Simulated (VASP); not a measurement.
A run of VASP 6.6.1:

The input POSCAR:

```
BN
1.0
    2.5439493101      0.0000000000      0.0000000000
   -1.2719746550      2.2031247285      0.0000000000
    0.0000000000      0.0000000000      4.2078167837
B N
2 2
Direct
    0.6666666667      0.3333333333      0.0002035745
    0.3333333333      0.6666666667      0.5002035745
    0.6666666667      0.3333333333      0.3747964255
    0.3333333333      0.6666666667      0.8747964255
```

File INCAR.step1:

```
ALGO = Normal
EDIFF = 1E-8
ENCUT = 500
GGA = PE
ISMEAR = 0
LASPH = True
LCHARG = False
LREAL = False
LWAVE = True
NELM = 100
PREC = Accurate
SIGMA = 0.01
```

INCAR.step2

```
ALGO = Exact
EDIFF = 1E-8
ENCUT = 500
GGA = PE
ISMEAR = 0
ISTART = 1
LASPH = True
LCHARG = False
LOPTICS = True
LREAL = False
LWAVE = True
NBANDS = 39
NELM = 1
PREC = Accurate
SIGMA = 0.01
```

INCAR.step3

```
ALGO = EVGW0
EDIFF = 1E-8
ENCUT = 500
ENCUTGW = 150.0
GGA = PE
ISMEAR = 0
ISTART = 1
LASPH = True
LCHARG = False
LREAL = False
LWAVE = False
NBANDS = 39
NBANDSGW = 16
NELMGW = 1
NOMEGA = 96
OMEGAMAX = 20
PREC = Accurate
PRECFOCK = Fast
SIGMA = 0.01
```

KPOINTS

```
k-points
0
Gamma
  9 9 4
```

Potentials or basis: VASP PAW PBE potentials, release 64 (B_GW, N_GW).

Command:

```bash
$ cat potpaw_PBE.64/B_GW/POTCAR potpaw_PBE.64/N_GW/POTCAR > POTCAR
$ cp INCAR.step1 INCAR
$ mpirun -np 1 vasp_std > vasp.out
$ cp INCAR.step2 INCAR
$ mpirun -np 1 vasp_std > vasp.out
$ cp INCAR.step3 INCAR
$ mpirun -np 1 vasp_std > vasp.out
```

Hardware: 1 thread of Intel Xeon 8259CL (shared host).

How long does it take, and how much memory?

It took 13 min on 1 thread of Intel Xeon 8259CL (shared host), peak memory 0.41 GiB. Counts: k points 36.
